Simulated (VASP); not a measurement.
# Si (P6_3/mmc) in VASP: a series of runs

The runs below take Si through single point, relaxation of cell and atoms, with PBE.

Everything below comes from runs of VASP 6.6.1. Logs are shortened: lines on timing, memory, paths and dates and some standing lists are left out, and cuts for length are marked.

**1. The cell of the first run**

It takes space group P6_3/mmc (No. 194, hexagonal). The conventional cell has a = 3.994 Å, b = 3.994 Å, c = 9.788 Å, α = 90.00°, β = 90.00°, γ = 120.00°. Within 3.1 Å of Si (site symmetry -6m2) lie 9 Si at 2.31 to 3.05 Å. Within 3.3 Å of Si (site symmetry 3m) lie 10 Si at 2.47 to 3.05 Å. Within 3.1 Å of Si (site symmetry -6m2) lie 11 Si at 2.31 to 3.05 Å.

This isn't the form of Si at room conditions, which is diamond.

**2. Single point, PBE**

The input, INCAR:

```
PREC = Accurate
ENCUT = 520
EDIFF = 1E-6
ISMEAR = 0
SIGMA = 0.1
LREAL = F
LASPH = T
NELM = 100
ALGO = Normal
ISIF = 2
LWAVE = F
LCHARG = F
GGA = PE
NBANDS = 26
```

The input, KPOINTS:

```
regular mesh
0
Gamma
  12 12 4
```

The input, POSCAR:

```
Si
1.0
    3.9942949670      0.0000000000      0.0000000000
   -1.9971474835      3.4591609116      0.0000000000
    0.0000000000      0.0000000000      9.7883456067
Si
8
Direct
    0.0000000000      0.0000000000      0.2500000000
    0.0000000000      0.0000000000      0.7500000000
    0.3333333333      0.6666666667      0.5457698276
    0.6666666667      0.3333333333      0.0457698276
    0.6666666667      0.3333333333      0.4542301724
    0.3333333333      0.6666666667      0.9542301724
    0.3333333333      0.6666666667      0.2500000000
    0.6666666667      0.3333333333      0.7500000000
```

Potentials or basis: VASP PAW PBE potentials, release 64 (Si).

Run with:

```bash
$ cat potpaw_PBE.64/Si/POTCAR > POTCAR
$ mpirun -np 1 vasp_std > vasp.out
```

OUTCAR:

```text
PREC = Accurate
   ENCUT = 520
   EDIFF = 1E-6
   ISMEAR = 0
   LREAL = F
   LASPH = T
   NELM = 100
   ISIF = 2
   GGA = PE

 ion  position               nearest neighbor table
   1  0.000  0.000  0.250-   7 2.31   7 2.31   7 2.31   4 3.05   5 3.05   5 3.05   4 3.05   5 3.05
                             4 3.05
   2  0.000  0.000  0.750-   8 2.31   8 2.31   8 2.31   3 3.05   6 3.05   3 3.05   6 3.05   3 3.05
                             6 3.05
   3  0.333  0.667  0.546-   5 2.47   5 2.47   5 2.47   7 2.90   8 3.05   2 3.05   8 3.05   2 3.05
                             2 3.05   8 3.05
   4  0.667  0.333  0.046-   6 2.47   6 2.47   6 2.47   8 2.90   7 3.05   7 3.05   1 3.05   1 3.05
                             1 3.05   7 3.05
   5  0.667  0.333  0.454-   3 2.47   3 2.47   3 2.47   8 2.90   7 3.05   7 3.05   1 3.05   1 3.05
                             1 3.05   7 3.05
   6  0.333  0.667  0.954-   4 2.47   4 2.47   4 2.47   7 2.90   8 3.05   2 3.05   8 3.05   2 3.05
                             2 3.05   8 3.05
   7  0.333  0.667  0.250-   1 2.31   1 2.31   1 2.31   6 2.90   3 2.90   4 3.05   5 3.05   4 3.05
                             5 3.05   4 3.05   5 3.05
   8  0.667  0.333  0.750-   2 2.31   2 2.31   2 2.31   5 2.90   4 2.90   6 3.05   3 3.05   6 3.05
                             3 3.05   6 3.05   3 3.05

  LATTYP: Found a hexagonal cell.
 ALAT       =     3.9942949670
 C/A-ratio  =     2.4505815638

  Lattice vectors:

 A1 = (   3.9942949670,   0.0000000000,   0.0000000000)
 A2 = (  -1.9971474835,   3.4591609116,   0.0000000000)
 A3 = (   0.0000000000,   0.0000000000,   9.7883456067)

Analysis of symmetry for initial positions (statically):
=====================================================================
 Subroutine PRICEL returns:
 Original cell was already a primitive cell.

 Routine SETGRP: Setting up the symmetry group for a
 hexagonal supercell.

 Subroutine GETGRP returns: Found 24 space group operations
 (whereof 12 operations were pure point group operations)
 out of a pool of 24 trial point group operations.

The static configuration has the point symmetry D_3d.
 The point group associated with its full space group is D_6h.

Analysis of symmetry for dynamics (positions and initial velocities):
=====================================================================
 Subroutine PRICEL returns:
 Original cell was already a primitive cell.

 Routine SETGRP: Setting up the symmetry group for a
 hexagonal supercell.

 Subroutine GETGRP returns: Found 24 space group operations
 (whereof 12 operations were pure point group operations)
 out of a pool of 24 trial point group operations.

The dynamic configuration has the point symmetry D_3d.
 The point group associated with its full space group is D_6h.

 Subroutine INISYM returns: Found 24 space group operations
 (whereof 12 operations are pure point group operations),
 and found     1 'primitive' translations

----------------------------------------------------------------------------------------

                                     Primitive cell

  volume of cell :     135.2447

  direct lattice vectors                    reciprocal lattice vectors
     3.994294967  0.000000000  0.000000000     0.250357074  0.144543724  0.000000000
    -1.997147484  3.459160912  0.000000000     0.000000000  0.289087448  0.000000000
     0.000000000  0.000000000  9.788345607     0.000000000  0.000000000  0.102162310

  length of vectors
     3.994294967  3.994294967  9.788345607     0.289087448  0.289087448  0.102162310

  position of ions in fractional coordinates (direct lattice)
     0.000000000  0.000000000  0.250000000
     0.000000000  0.000000000  0.750000000
     0.333333333  0.666666667  0.545769828
     0.666666667  0.333333333  0.045769828
     0.666666667  0.333333333  0.454230172
     0.333333333  0.666666667  0.954230172
     0.333333333  0.666666667  0.250000000
     0.666666667  0.333333333  0.750000000

  ion indices of the primitive-cell ions
   primitive index   ion index
                 1           1
                 2           2
                 3           3
                 4           4
                 5           5
                 6           6
                 7           7
                 8           8

----------------------------------------------------------------------------------------

 KPOINTS: regular mesh

Automatic generation of k-mesh.
 Grid dimensions read from file:
 generate k-points for:   12   12    4

 Generating k-lattice:

  Cartesian coordinates                     Fractional coordinates (reciprocal lattice)
     0.020863089  0.012045310  0.000000000     0.083333333  0.000000000  0.000000000
     0.000000000  0.024090621  0.000000000     0.000000000  0.083333333  0.000000000
     0.000000000  0.000000000  0.025540578     0.000000000  0.000000000  0.250000000

  Length of vectors
     0.024090621  0.024090621  0.025540578

  Shift w.r.t. Gamma in fractional coordinates (k-lattice)
     0.000000000  0.000000000  0.000000000

 Subroutine IBZKPT returns following result:
 ===========================================

 Found     57 irreducible k-points:

 Following reciprocal coordinates:
            Coordinates               Weight
  0.000000  0.000000  0.000000      1.000000
  0.083333  0.000000  0.000000      6.000000
  0.166667  0.000000  0.000000      6.000000
  0.250000  0.000000  0.000000      6.000000
  0.333333  0.000000  0.000000      6.000000
  0.416667 -0.000000  0.000000      6.000000
[... 16 lines left out ...]
  0.250000  0.000000  0.250000     12.000000
  0.333333  0.000000  0.250000     12.000000
 [... further k-points ...]
   k-points           NKPTS =     57   k-points in BZ     NKDIM =     57   number of bands    NBANDS=     26
   number of dos      NEDOS =    301   number of ions     NIONS =      8
   total plane-waves  NPLWV =  72000
   dimension x,y,z NGX =    30 NGY =   30 NGZ =   80
   dimension x,y,z NGXF=    60 NGYF=   60 NGZF=  160
   ions per type =               8
   NGX,Y,Z   is equivalent  to a cutoff of  12.49, 12.49, 13.59 a.u.
   NGXF,Y,Z  is equivalent  to a cutoff of  24.97, 24.97, 27.17 a.u.
 SYSTEM =  unknown system
   PREC   = accura    normal or accurate (medium, high low for compatibility)
   ISTART =      0    job   : 0-new  1-cont  2-samecut
   ICHARG =      2    charge: 1-file 2-atom 10-const
   ISPIN  =      1    spin polarized calculation?
   LNONCOLLINEAR =      F non collinear calculations
   LSORBIT =      F    spin-orbit coupling
   LASPH  =      T    aspherical Exc in radial PAW
   ENCUT  =  520.0 eV  38.22 Ry    6.18 a.u.   7.43  7.43 18.20*2*pi/ulx,y,z
   NELM   =    100;   NELMIN=  2; NELMDL= -5     # of ELM steps
   EDIFF  = 0.1E-05   stopping-criterion for ELM
   LREAL  =      F    real-space projection
   EDIFFG = 0.1E-04   stopping-criterion for IOM
   NSW    =      0    number of steps for IOM
   IBRION =     -1    ionic relax: 0-MD 1-quasi-New 2-CG
   NFREE  =      0    steps in history (QN), initial steepest desc. (CG)
   ISIF   =      2    stress and relaxation
   ISYM   =      2    0-nonsym 1-usesym 2-fastsym
   POTIM  = 0.5000    time-step for ionic-motion
   TEBEG  =    0.0;   TEEND  =   0.0 temperature during run
   PSTRESS=    0.0 pullay stress
   NELECT =      32.0000    total number of electrons
   NUPDOWN=      -1.0000    fix difference up-down
   EMIN   =  10.00;   EMAX   =-10.00  energy-range for DOS
   EFERMI =   0.00;   METHOD = LEGACY
   ISMEAR =     0;   SIGMA  =   0.10  broadening in eV -4-tet -1-fermi 0-gaus
   EFERMI_NEDOS =   21; number of points for ismear=-14 and -15
   IALGO  =     38    algorithm
   IMIX   =      4    mixing-type and parameters
     AMIX     =   0.40;   BMIX     =  1.00
     AMIX_MAG =   1.60;   BMIX_MAG =  1.00
  volume/ion in A,a.u.               =      16.91       114.08
  Fermi-wavevector in a.u.,A,eV,Ry     =   1.012554  1.913449 13.949579  1.025265
  Thomas-Fermi vector in A             =   2.145670
   LORBIT       =      0    0 simple, 1 ext, 2 COOP (PROOUT), +10 PAW based schemes
   GGA     = PE    functional components
   LHFCALC =     F    Hartree Fock is set to
   AEXX    =    0.0000 exact exchange contribution
   IVDW    =     0    specifies the selected vdW correction
   LEPSILON=     F    determine dielectric tensor
   LRPA    =     F    only Hartree local field effects (RPA)
 non-spin polarized calculation
 Gauss-broadening in eV      SIGMA  =   0.10
  energy-cutoff  :      520.00
  volume of cell :      135.24
 maximum number of plane-waves:      3679
 NGX is ok and might be reduce to    30

 number of electron      31.9999997 magnetization

 Free energy of the ion-electron system (eV)
  ---------------------------------------------------
  ext. energy  EPLUGINS =         0.00000000
  ---------------------------------------------------
  free energy    TOTEN  =       -39.02142394 eV

  energy without entropy =      -39.00348318  energy(sigma->0) =      -39.01245356

 E-fermi :   7.9759     XC(G=0): -10.4217

 val. band max:        7.9735984599   @ k =   0.3333   0.0833   0.2500
 cond. band min:       7.9835966245   @ k =   0.1667   0.1667   0.2500
 fundamental gap:      0.0099981646
 Fermi energy:         7.9758665960

 k-point     1 :       0.0000    0.0000    0.0000
  band No.  band energies     occupation
      1      -5.2088      2.00000
      2      -4.1340      2.00000
      3      -3.2951      2.00000
      4      -0.2243      2.00000
      5       1.6629      2.00000
      6       5.4242      2.00000
[... 18 lines left out ...]
     25      10.9174      0.00000
     26      10.9174      0.00000

 k-point     2 :       0.0833    0.0000    0.0000
  band No.  band energies     occupation
      1      -5.1275      2.00000
      2      -4.0536      2.00000
      3      -3.2172      2.00000
      4      -0.1621      2.00000
      5       1.7425      2.00000
      6       4.3514      2.00000
[... 18 lines left out ...]
     25      10.7361      0.00000
[... 608 lines left out ...]
     25      11.9004      0.00000
     26      12.4162      0.00000

 k-point    24 :       0.3333    0.0000    0.2500
  band No.  band energies     occupation
      1      -3.8369      2.00000
      2      -3.1927      2.00000
      3      -1.6230      2.00000
      4      -0.2787      2.00000
      5       0.6213      2.00000
      6       0.9380      2.00000
[... 18 lines left out ...]
     25      12.4592      0.00000
     26      12.9831      0.00000

 [... further k-points ...]

------------------------ aborting loop because EDIFF is reached ----------------------------------------

  FORCE on cell =-STRESS in cart. coord.  units (eV):
  Direction    XX          YY          ZZ          XY          YZ          ZX
  --------------------------------------------------------------------------------------
  -------------------------------------------------------------------------------------
  Total       -0.1198992     -0.1198992      0.0161578      0.0000000      0.0000000      0.0000000
  in kB       -1.4203864     -1.4203864      0.1914131      0.0000000      0.0000000      0.0000000
  external PRESSURE =      -0.8831199 kB  Pullay stress =       0.0000000 kB

 VOLUME and BASIS-vectors are now :
 -----------------------------------------------------------------------------
  energy-cutoff  :      520.00
  volume of cell :      135.24
      direct lattice vectors                 reciprocal lattice vectors
     3.994294967  0.000000000  0.000000000     0.250357074  0.144543724  0.000000000
    -1.997147484  3.459160912  0.000000000     0.000000000  0.289087448  0.000000000
     0.000000000  0.000000000  9.788345607     0.000000000  0.000000000  0.102162310

 POSITION                                       TOTAL-FORCE (eV/Angst)
 -----------------------------------------------------------------------------------
      0.00000      0.00000      2.44709         0.000000     -0.000000     -0.000000
      0.00000      0.00000      7.34126        -0.000000      0.000000     -0.000000
     -0.00000      2.30611      5.34218        -0.000000     -0.000000     -0.005077
      1.99715      1.15305      0.44801         0.000000      0.000000     -0.005077
      1.99715      1.15305      4.44616         0.000000      0.000000      0.005077
     -0.00000      2.30611      9.34033        -0.000000     -0.000000      0.005077
     -0.00000      2.30611      2.44709         0.000000      0.000000      0.000000
      1.99715      1.15305      7.34126         0.000000     -0.000000     -0.000000
 -----------------------------------------------------------------------------------
    total drift:                               -0.000000      0.000000      0.000000

  FREE ENERGIE OF THE ION-ELECTRON SYSTEM (eV)
  ---------------------------------------------------
  free  energy   TOTEN  =       -39.0214239361 eV

  energy  without entropy=      -39.0034831809  energy(sigma->0) =      -39.01245356
```

Wall time 1.7 min (1 thread of AMD EPYC 9R45 (Zen 5), shared host); peak memory 0.29 GiB.

What came out:

```yaml
Free_energy: -39.0214 eV
Pressure: -0.1 GPa
Largest_force: 0.005 eV/Å
Band_gap_on_the_k_mesh: zero (bands 16 and 17 overlap by 2.18 eV)
```

Forces in eV/Å, atoms in the order of the input:
```
Si   0.000  0.000  0.000
Si   0.000  0.000  0.000
Si   0.000  0.000 -0.005
Si   0.000  0.000 -0.005
Si   0.000  0.000  0.005
Si   0.000  0.000  0.005
Si   0.000  0.000  0.000
Si   0.000  0.000  0.000
```

**3. Relaxation of cell and atoms, PBE**

This run uses another cell than the first one, of 20.02 Å³/atom.

The input, INCAR:

```
SYSTEM = Si
PREC = Accurate
ENCUT = 600
EDIFF = 1E-6
ISMEAR = 0
SIGMA = 0.1
LREAL = .FALSE.
LASPH = .TRUE.
NELM = 100
ALGO = Normal
ISIF = 3
LWAVE = .FALSE.
LCHARG = .FALSE.
GGA = PE
IBRION = 2
NSW = 90
EDIFFG = -0.04
```

The input, KPOINTS:

```
regular mesh
0
G
  6 6 2
  0 0 0
```

The input, POSCAR:

```
Si
1.0
    4.7124389900      0.0000000000      0.0000000000
   -2.3562195000      4.0810918800      0.0000000000
    0.0000000000      0.0000000000      8.3280875300
Si
8
Direct
    0.0000000000      0.0000000000      0.2500000000
    0.0000000000      0.0000000000      0.7500000000
    0.3333333300      0.6666666700      0.5823399400
    0.6666666700      0.3333333300      0.0823399400
    0.6666666700      0.3333333300      0.4176600600
    0.3333333300      0.6666666700      0.9176600600
    0.3333333300      0.6666666700      0.2500000000
    0.6666666700      0.3333333300      0.7500000000
```

Potentials or basis: VASP PAW PBE potentials, release 64 (Si).

Run with:

```bash
$ cat potpaw_PBE.64/Si/POTCAR > POTCAR
$ mpirun -np 1 vasp_std > vasp.out
```

Wall time 3.8 min (1 thread of AMD EPYC 9R45 (Zen 5), shared host); peak memory 0.3 GiB.

The run converged. Its results:

```yaml
Free_energy: -38.8253 eV
Relaxed_volume: 15.54 Å³/atom
Relaxed_cell: a = 4.254 Å, b = 4.254 Å, c = 7.933 Å, α = 90.00°, β = 90.00°, γ = 120.00°
Space_group_after_relaxing_to_0.1_Å: P6_3/mmc (No. 194)
Energy_gained_by_relaxing: 241.0 meV/atom
Ionic_steps: 11
Pressure_after_relaxing: 0.1 GPa
Largest_force_after_relaxing: 0.007 eV/Å
Band_gap_on_the_k_mesh: zero (bands 16 and 17 overlap by 2.08 eV)
```

Forces on the atoms (eV/Å):
```
Si   0.000  0.000  0.000
Si   0.000  0.000  0.000
Si   0.000  0.000 -0.007
Si   0.000  0.000 -0.007
Si   0.000  0.000  0.007
Si   0.000  0.000  0.007
Si   0.000  0.000  0.000
Si   0.000  0.000  0.000
```

Step by step:
| step | energy change (eV) | largest force (eV/Å) | pressure (GPa) | volume (Å³) |
| --- | --- | --- | --- | --- |
| 1 | 0.0000 | 0.1307 | -12.33 | 160.16 |
| 2 | -1.8224 | 0.3287 | -2.16 | 127.02 |
| 3 | -1.8517 | 0.3490 | 0.15 | 123.54 |
| 4 | -1.8512 | 0.3513 | 0.63 | 122.87 |
| 5 | -1.9023 | 0.2054 | 1.08 | 122.59 |
| 6 | -1.9072 | 0.1757 | 1.28 | 122.48 |
| 7 | -1.9204 | 0.1178 | -0.43 | 124.85 |
| 8 | -1.9204 | 0.1189 | -0.39 | 124.79 |
| 9 | -1.9243 | 0.0755 | -0.22 | 124.58 |
| 10 | -1.9269 | 0.0096 | 0.09 | 124.20 |
| 11 | -1.9280 | 0.0073 | 0.07 | 124.34 |

Final structure:
```
CELL_PARAMETERS angstrom
4.25419 0.00000 0.00000
-2.12709 3.68423 0.00000
0.00000 0.00000 7.93294
ATOMIC_POSITIONS crystal
Si 0.00000 0.00000 0.25000
Si 0.00000 0.00000 0.75000
Si 0.33333 0.66667 0.57294
Si 0.66667 0.33333 0.07294
Si 0.66667 0.33333 0.42706
Si 0.33333 0.66667 0.92706
Si 0.33333 0.66667 0.25000
Si 0.66667 0.33333 0.75000
```

Levels at points of the mesh, in eV from the Fermi level:
| k point | band 13 | band 14 | band 15 | band 16 | band 17 | band 18 | band 19 | band 20 |
| --- | --- | --- | --- | --- | --- | --- | --- | --- |
| (0.00, 0.00, 0.00) | -2.18 | -2.13 | -1.93 | -1.93 | -1.66 | -1.52 | -1.52 | -1.51 |
| (0.50, 0.00, 0.00) | -2.77 | -2.32 | -2.10 | -1.29 | 1.52 | 2.16 | 2.92 | 3.05 |
| (0.00, 0.00, 0.50) | -2.86 | -2.86 | -2.38 | -2.38 | 0.37 | 0.37 | 0.39 | 0.39 |
| (0.50, 0.00, 0.50) | -1.07 | -1.07 | -0.62 | -0.62 | 1.74 | 1.74 | 2.91 | 2.91 |

Caveat: the k points lie up to 0.40 Å⁻¹ apart in the final cell, too coarse for converged energies and pressures of a metal; the volume moved by over 15 % at a fixed basis, so the end points are rough.

(Part 1 of 2 ends here.)

The gap in the log of VASP goes by the Fermi energy; the results here count the filled bands.